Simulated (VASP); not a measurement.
Ti4CN4: single point with PBEsol

The system is Ti4CN4, a slab with vacuum.

```
N Ti C
1.0
     2.97263    0.00000    0.00000
    -1.48632    2.57437    0.00000
     0.00000    0.00000   27.49500
N Ti C
4 4 1
Direct
  0.33333 0.66667 0.30915
  0.00000 0.00000 0.39742
  0.66667 0.33333 0.48541
  0.33333 0.66667 0.57535
  0.66667 0.33333 0.35329
  0.33333 0.66667 0.44156
  0.00000 0.00000 0.53020
  0.66667 0.33333 0.61386
  0.66667 0.58333 0.67828
```

```json
{"Program": "VASP 6.6.1", "Task": "single point", "Functional": "PBEsol", "Potentials or basis": "VASP PAW PBE potentials, release 64 (N, Ti_sv, C)", "Cutoff": "520 eV", "k mesh": "12 × 12 × 1", "Occupations": "gaussian, width 0.1 eV", "Spin": "no spin polarisation"}
```

```
Largest force          : 5.750 eV/Å
Band gap on the k mesh : zero (bands 36 and 37 overlap by 0.07 eV)
```

Forces in eV/Å, atoms in the order of the input:
```
N   -0.023 -0.031  4.400
N   -0.018 -0.011  1.183
N   -0.003  0.074  0.156
N   -0.102 -0.360 -0.936
Ti   0.014  0.026 -5.750
Ti   0.016 -0.043  0.070
Ti   0.009 -0.103 -0.307
Ti   0.641 -0.622  1.151
C   -0.535  1.071  0.032
```

Levels at points of the mesh, in eV from the Fermi level:
```csv
k point,band 34,band 35,band 36,band 37,band 38,band 39
"(0.00, 0.00, 0.00)",-0.47,-0.08,-0.05,-0.01,0.61,0.67
"(0.50, 0.00, 0.00)",-1.22,-0.42,-0.12,0.28,0.92,1.90
"(0.00, 0.50, 0.00)",-1.19,-0.42,-0.19,0.05,0.99,1.68
"(0.50, 0.50, 0.00)",-1.22,-0.42,-0.24,0.08,0.97,1.75
```

Wall time 45 min on 1 thread of Intel Xeon 8259CL, with other jobs on the host, peak memory 0.7 GiB.

Caveat: the PAW data sets were made with another functional, which shifts forces and pressure a little.
